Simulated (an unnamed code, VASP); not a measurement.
# YV: VASP beside the unnamed code

File INCAR:

```
SYSTEM = YV
PREC     = Accurate       ! precision mode
ENCUT    = 520            ! plane-wave cutoff, eV
EDIFF    = 1E-6           ! SCF threshold, eV
ISMEAR   = 0              ! smearing method
SIGMA    = 0.1            ! smearing width, eV
LREAL    = .False.        ! projectors in reciprocal space
LASPH    = .True.         ! aspherical terms in the spheres
NELM     = 150            ! most SCF steps
ALGO     = Normal         ! electronic algorithm
ISIF     = 2              ! what is computed and relaxed
LWAVE    = .False.        ! write WAVECAR
LCHARG   = .False.        ! write CHGCAR
ISPIN    = 2              ! spin polarisation
MAGMOM   = 0.5 0          ! initial moments
LORBIT   = 11             ! projections on sites
LMAXMIX  = 4              ! l up to which the mixer works
GGA      = PE             ! functional
NBANDS   = 23             ! bands
```

KPOINTS

```
Automatic mesh
0
Gamma
  12 12 12
  0 0 0
```

The input POSCAR:

```
YV
1.0
    3.6142622652      0.0000000000      0.0000000000
    0.0000000000      3.6142622652      0.0000000000
    0.0000000000      0.0000000000      3.6142622652
V Y
1 1
Direct
    0.0000000000      0.0000000000      0.0000000000
    0.5000000000      0.5000000000      0.5000000000
```

Input for the unnamed code:

```yaml
crystal:
  lattice:
    - [3.6142622652, 0.0, 0.0]
    - [0.0, 3.6142622652, 0.0]
    - [0.0, 0.0, 3.6142622652]
  atoms:
    - { symbol: V, position: [0.0, 0.0, 0.0], spin: 0.5 }
    - { symbol: "Y", position: [0.5, 0.5, 0.5] }
basis:
  ecutwfc: 420
kpoints:
  mp_grid: { grid: [12, 12, 12] }
hamiltonian:
  xc: pbe
scf:
  occupations: { method: gaussian, width: 0.1 }
  lower_state_search: "off"
output:
  forces: true
  stress: true
  eigenvalues: true
  populations: true
magnetization:
  spin_polarized: true
```

Alike in both runs: task single point; functional PBE; k mesh 12 × 12 × 12; occupations gaussian, width 0.1 eV; collinear spin.

|  | VASP | unnamed code |
| --- | --- | --- |
| version | VASP 6.6.1 | unnamed code |
| potentials or method | VASP PAW PBE potentials, release 64 (V_sv, Y_sv) | scalar-relativistic, plane waves, PAW |
| plane-wave cutoff (eV) | 520 | 420 |
| valence electrons in the cell | 24 | 24 |

```csv
,VASP,unnamed code,unnamed code less VASP
gap on the k mesh at the Fermi level (eV),none,none,-
pressure (GPa),-0.1,0.0,+0.05
net moment per atom (μB),1.74,1.74,-0.003
size of the moment on the site where the two differ most (μB),2.44,2.63,+0.185
```

Site moments also hang on the region over which each program counts them. A gap of «none» marks a metal or a gap that the smearing closes.

Time and hardware:

- unnamed code: 18 s of wall time on 1 thread of an Arm Neoverse V1, started by `dft run input.yaml --threads 1 --pin off --max-ram 2560MiB --backend cpu --events-out ev --progress --plain --runs-dir out`.

Each run was timed once on a host shared with other jobs, which can slow it. A run may also have computed things that aren't shown. The unnamed code was a development build. These times show the scale of the cost.
